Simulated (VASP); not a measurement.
# TiC (Fm-3m) in VASP: further runs

Runs on TiC. Level: LDA. Tasks: single point, relaxation of cell and atoms.

All numbers are computed with VASP 6.6.1; they aren't measurements. Logs are shortened: lines on timing, memory, paths and dates and some standing lists are left out, and cuts for length are marked.

### Step 1. The cell of the first run

It takes space group Fm-3m (No. 225, cubic). Conventional cell: a = 4.173 Å, b = 4.173 Å, c = 4.173 Å, α = 90.00°, β = 90.00°, γ = 90.00°. Within 2.8 Å of Ti (site symmetry m-3m) lie 6 C at 2.09 Å. Within 2.8 Å of C (site symmetry m-3m) lie 6 Ti at 2.09 Å.

### Step 2. Single point, LDA

INCAR

```
SYSTEM = TiC
  ALGO = Normal
  EDIFF = 1E-6
  ENCUT = 600
  GGA = CA
  GGA_COMPAT = .FALSE.
  ISIF = 2
  ISMEAR = -1
  LASPH = .TRUE.
  LCHARG = .FALSE.
  LREAL = .FALSE.
  LWAVE = .FALSE.
  NBANDS = 15
  NELM = 120
  PREC = Accurate
  SIGMA = 0.1
```

KPOINTS

```
k-points
0
G
  11 11 11
  0 0 0
```

POSCAR

```
TiC
1.0
    0.0000000000      2.0865052809      2.0865052809
    2.0865052809      0.0000000000      2.0865052809
    2.0865052809      2.0865052809      0.0000000000
Ti C
1 1
Direct
    0.0000000000      0.0000000000      0.0000000000
    0.5000000000      0.5000000000      0.5000000000
```

Potentials or basis: VASP PAW LDA potentials, release 64 (Ti_sv, C).

Run with:

```bash
cat potpaw_LDA.64/Ti_sv/POTCAR potpaw_LDA.64/C/POTCAR > POTCAR
mpirun -np 1 vasp_std > vasp.out
```

OUTCAR:

```text
SYSTEM = TiC
   EDIFF = 1E-6
   ENCUT = 600
   GGA = CA
   ISIF = 2
   ISMEAR = -1
   LASPH = .TRUE.
   LREAL = .FALSE.
   NELM = 120
   PREC = Accurate

 ion  position               nearest neighbor table
   1  0.000  0.000  0.000-   2 2.09   2 2.09   2 2.09   2 2.09   2 2.09   2 2.09
   2  0.500  0.500  0.500-   1 2.09   1 2.09   1 2.09   1 2.09   1 2.09   1 2.09

  LATTYP: Found a face centered cubic cell.
 ALAT       =     4.1730105618

  Lattice vectors:

 A1 = (   0.0000000000,   2.0865052809,   2.0865052809)
 A2 = (   2.0865052809,   0.0000000000,   2.0865052809)
 A3 = (   2.0865052809,   2.0865052809,   0.0000000000)

Analysis of symmetry for initial positions (statically):
=====================================================================
 Subroutine PRICEL returns:
 Original cell was already a primitive cell.

 Routine SETGRP: Setting up the symmetry group for a
 face centered cubic supercell.

 Subroutine GETGRP returns: Found 48 space group operations
 (whereof 48 operations were pure point group operations)
 out of a pool of 48 trial point group operations.

The static configuration has the point symmetry O_h .

Analysis of symmetry for dynamics (positions and initial velocities):
=====================================================================
 Subroutine PRICEL returns:
 Original cell was already a primitive cell.

 Routine SETGRP: Setting up the symmetry group for a
 face centered cubic supercell.

 Subroutine GETGRP returns: Found 48 space group operations
 (whereof 48 operations were pure point group operations)
 out of a pool of 48 trial point group operations.

The dynamic configuration has the point symmetry O_h .

 Subroutine INISYM returns: Found 48 space group operations
 (whereof 48 operations are pure point group operations),
 and found     1 'primitive' translations

----------------------------------------------------------------------------------------

                                     Primitive cell

  volume of cell :      18.1672

  direct lattice vectors                    reciprocal lattice vectors
     0.000000000  2.086505281  2.086505281    -0.239635147  0.239635147  0.239635147
     2.086505281  0.000000000  2.086505281     0.239635147 -0.239635147  0.239635147
     2.086505281  2.086505281  0.000000000     0.239635147  0.239635147 -0.239635147

  length of vectors
     2.950764066  2.950764066  2.950764066     0.415060250  0.415060250  0.415060250

[... 89 lines left out ...]
   TEBEG  =    0.0;   TEEND  =   0.0 temperature during run
   PSTRESS=    0.0 pullay stress
   NELECT =      16.0000    total number of electrons
   NUPDOWN=      -1.0000    fix difference up-down
   EMIN   =  10.00;   EMAX   =-10.00  energy-range for DOS
   EFERMI =   0.00;   METHOD = LEGACY
   ISMEAR =    -1;   SIGMA  =   0.10  broadening in eV -4-tet -1-fermi 0-gaus
   EFERMI_NEDOS =   21; number of points for ismear=-14 and -15
   IALGO  =     38    algorithm
   IMIX   =      4    mixing-type and parameters
     AMIX     =   0.40;   BMIX     =  1.00
     AMIX_MAG =   1.60;   BMIX_MAG =  1.00
  volume/ion in A,a.u.               =       9.08        61.30
  Fermi-wavevector in a.u.,A,eV,Ry     =   1.569225  2.965406 33.503917  2.462468
  Thomas-Fermi vector in A             =   2.671139
   LORBIT       =      0    0 simple, 1 ext, 2 COOP (PROOUT), +10 PAW based schemes
   GGA     = CA    functional components
   LHFCALC =     F    Hartree Fock is set to
   AEXX    =    0.0000 exact exchange contribution
   IVDW    =     0    specifies the selected vdW correction
   LEPSILON=     F    determine dielectric tensor
   LRPA    =     F    only Hartree local field effects (RPA)
 non-spin polarized calculation
  energy-cutoff  :      600.00
  volume of cell :       18.17
 maximum number of plane-waves:       620
   NGX = 11   NGY = 11   NGZ = 11

 number of electron      15.9999996 magnetization

 Free energy of the ion-electron system (eV)
  ---------------------------------------------------
  ext. energy  EPLUGINS =         0.00000000
  ---------------------------------------------------
  free energy    TOTEN  =       -20.46860353 eV

  energy without entropy =      -20.45881997  energy(sigma->0) =      -20.46371175

 E-fermi :  10.6378     XC(G=0): -13.5605

 val. band max:       10.4072085616   @ k =   0.0909   0.0000   0.0000
 cond. band min:      10.6709904041   @ k =   0.4545   0.4545   0.0000
 fundamental gap:      0.2637818425
 Fermi energy:        10.6377775574

 k-point     1 :       0.0000    0.0000    0.0000
  band No.  band energies     occupation
      1     -44.9564      2.00000
      2     -21.2832      2.00000
      3     -21.2832      2.00000
      4     -21.2832      2.00000
      5      -2.0959      2.00000
      6      11.2737      0.00346
      7      11.2737      0.00346
      8      11.2737      0.00346
      9      12.4475      0.00000
     10      12.4475      0.00000
     11      12.4475      0.00000
     12      12.5669      0.00000
     13      12.5669      0.00000
     14      22.9504      0.00000
[... 401 lines left out ...]
      2     -21.7088      2.00000
      3     -21.4490      2.00000
      4     -21.3107      2.00000
      5      -0.1165      2.00000
      6       7.0999      2.00000
      7       8.1599      2.00000
      8       8.4394      2.00000
      9      12.2779      0.00000
     10      13.6499      0.00000
     11      14.6007      0.00000
     12      15.7139      0.00000
     13      18.8421      0.00000
     14      23.7076      0.00000
     15      25.1346      0.00000

 [... further k-points ...]

------------------------ aborting loop because EDIFF is reached ----------------------------------------

  FORCE on cell =-STRESS in cart. coord.  units (eV):
  Direction    XX          YY          ZZ          XY          YZ          ZX
  --------------------------------------------------------------------------------------
  -------------------------------------------------------------------------------------
  Total        2.3398559      2.3398559      2.3398559      0.0000000      0.0000000      0.0000000
  in kB      206.3532102    206.3532102    206.3532102      0.0000000      0.0000000      0.0000000
  external PRESSURE =     206.3532102 kB  Pullay stress =       0.0000000 kB

 VOLUME and BASIS-vectors are now :
 -----------------------------------------------------------------------------
  energy-cutoff  :      600.00
  volume of cell :       18.17
      direct lattice vectors                 reciprocal lattice vectors
     0.000000000  2.086505281  2.086505281    -0.239635147  0.239635147  0.239635147
     2.086505281  0.000000000  2.086505281     0.239635147 -0.239635147  0.239635147
     2.086505281  2.086505281  0.000000000     0.239635147  0.239635147 -0.239635147

 POSITION                                       TOTAL-FORCE (eV/Angst)
 -----------------------------------------------------------------------------------
      0.00000      0.00000      0.00000        -0.000000     -0.000000     -0.000000
      2.08651      2.08651      2.08651         0.000000      0.000000      0.000000
 -----------------------------------------------------------------------------------
    total drift:                                0.000000     -0.000000     -0.000000

  FREE ENERGIE OF THE ION-ELECTRON SYSTEM (eV)
  ---------------------------------------------------
  free  energy   TOTEN  =       -20.4686035301 eV

  energy  without entropy=      -20.4588199653  energy(sigma->0) =      -20.46371175
```

It used 16 s of CPU time on 1 thread of Intel Xeon 8481C (shared host).

What came out:

```
Free energy            : -20.4686 eV
Pressure               : 20.6 GPa
Band gap on the k mesh : zero (bands 8 and 9 overlap by 1.08 eV)
```

Caveat: the cell stands under pressure.

### Step 3. Relaxation of cell and atoms, LDA, target pressure 20 GPa, at which the enthalpy is minimised

This run uses another cell than the first one, of 10.07 Å³/atom.

INCAR

```
PREC = Accurate
ENCUT = 600
EDIFF = 1E-7
ISMEAR = -1
SIGMA = 0.1
LREAL = False
LASPH = True
NELM = 120
ALGO = Normal
ISIF = 3
LWAVE = False
LCHARG = False
GGA = CA
IBRION = 2
NSW = 80
EDIFFG = -0.01
PSTRESS = 200.0
GGA_COMPAT = False
NELMIN = 4
```

KPOINTS

```
regular mesh
0
Gamma
  11 11 11
```

POSCAR

```
TiC
1.0
    0.0000000000      2.1593000000      2.1593000000
    2.1593000000      0.0000000000      2.1593000000
    2.1593000000      2.1593000000      0.0000000000
Ti C
1 1
Direct
    0.0000000000      0.0000000000      0.0000000000
    0.5000000000      0.5000000000      0.5000000000
```

Potentials or basis: VASP PAW LDA potentials, release 64 (Ti_sv, C).

Run with:

```bash
cat potpaw_LDA.64/Ti_sv/POTCAR potpaw_LDA.64/C/POTCAR > POTCAR
mpirun -np 1 vasp_std > vasp.out
```

Wall time 62 s (1 thread of Intel Xeon (Emerald Rapids), shared host); peak memory 0.15 GiB.

Results (log left out):

```
Free energy                                                : -20.4753 eV
Relaxed volume                                             : 9.10 Å³/atom
Relaxed cell                                               : a = 2.952 Å, b = 2.952 Å, c = 2.952 Å, α = 60.00°, β = 60.00°, γ = 60.00°
Space group after relaxing (to 0.1 Å)                      : Fm-3m (No. 225)
Energy change on relaxing (the run minimises the enthalpy) : +23.0 meV/atom
Ionic steps                                                : 7
Pressure after relaxing                                    : 20.0 GPa
Band gap on the k mesh                                     : zero (bands 8 and 9 overlap by 1.08 eV)
```

Step by step:
| step | energy change (eV) | largest force (eV/Å) | pressure (GPa) | volume (Å³) |
| --- | --- | --- | --- | --- |
| 1 | 0.0000 | 0.0000 | -9.91 | 20.14 |
| 2 | 1.1879 | 0.0000 | 112.09 | 15.14 |
| 3 | 0.0331 | 0.0000 | 17.88 | 18.31 |
| 4 | 0.0438 | 0.0000 | 19.63 | 18.21 |
| 5 | 0.0484 | 0.0000 | 20.36 | 18.18 |
| 6 | 0.0426 | 0.0000 | 19.46 | 18.22 |
| 7 | 0.0461 | 0.0000 | 19.99 | 18.20 |

Final structure:
```cif
data_structure
_symmetry_space_group_name_H-M 'P 1'
_symmetry_Int_Tables_number 1
_cell_length_a 2.9523
_cell_length_b 2.9523
_cell_length_c 2.9523
_cell_angle_alpha 60.000
_cell_angle_beta 60.000
_cell_angle_gamma 60.000
_cell_volume 18.20
loop_
_atom_site_label
_atom_site_type_symbol
_atom_site_fract_x
_atom_site_fract_y
_atom_site_fract_z
_atom_site_occupancy
Ti1 Ti 0.00000 0.00000 0.00000 1
C1 C 0.50000 0.50000 0.50000 1
```

Levels at points of the mesh, in eV from the Fermi level:
```csv
k point,band 4,band 5,band 6,band 7,band 8,band 9,band 10,band 11,band 12
"(0.00, 0.00, 0.00)",-31.93,-12.73,0.64,0.64,0.64,1.81,1.81,1.81,1.93
```

Caveat: the cell is relaxed towards a set pressure, so the run minimises the enthalpy, not the energy.

(Continued in part 2 of 2.)

The gap in the log of VASP goes by the Fermi energy; the results here count the filled bands.